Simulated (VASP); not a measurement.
**HCl: single point with LDA**

The system is HCl.

```
H Cl
1.0
     0.00000    2.66906    2.87438
     2.66906    0.00000    2.87438
     2.66906    2.66906    0.00000
H Cl
1 1
Direct
  0.00000 0.00000 0.00000
  0.50000 0.50000 0.50000
```

This cell differs from its parent crystal: strain -0.025 along x and y, +0.050 along z.

```
Program             : VASP 6.6.1
Task                : single point
Functional          : LDA
Potentials or basis : VASP PAW LDA potentials, release 64 (H, Cl)
Cutoff              : 520 eV
k mesh              : 16 × 16 × 16
Occupations         : gaussian, width 0.15 eV
Spin                : no spin polarisation
```

The pressure is -11.4 GPa and the band gap on the k mesh is zero (bands 4 and 5 overlap by 0.11 eV).

Stress tensor (GPa, compression positive):
```
-13.10   0.00   0.00
  0.00 -13.10   0.00
  0.00   0.00  -8.07
```

Levels at points of the mesh, in eV from the Fermi level:
| k point | band 2 | band 3 | band 4 | band 5 | band 6 | band 7 |
| --- | --- | --- | --- | --- | --- | --- |
| (0.00, 0.00, 0.00) | -0.22 | -0.20 | -0.20 | -0.09 | 10.97 | 11.98 |
| (0.50, 0.00, 0.00) | -3.18 | -0.39 | -0.29 | 2.36 | 7.61 | 10.66 |
| (0.50, 0.50, 0.00) | -1.91 | -0.72 | -0.72 | -0.14 | 9.34 | 11.26 |
| (0.50, 0.00, 0.50) | -1.96 | -1.02 | -0.68 | -0.22 | 9.07 | 12.06 |

Wall time 60 s on 1 thread of Intel(R) Xeon(R) 6975P-C (Granite Rapids), on a shared host, peak memory 0.25 GiB.

Caveat: the cell differs from its parent crystal (strain -0.025 along x and y, +0.050 along z); the stress differs along the axes, from -13 to -8 GPa; the nearest neighbours stand farther apart than a usual bond; semilocal functionals underestimate gaps, and a narrow one can read as zero.
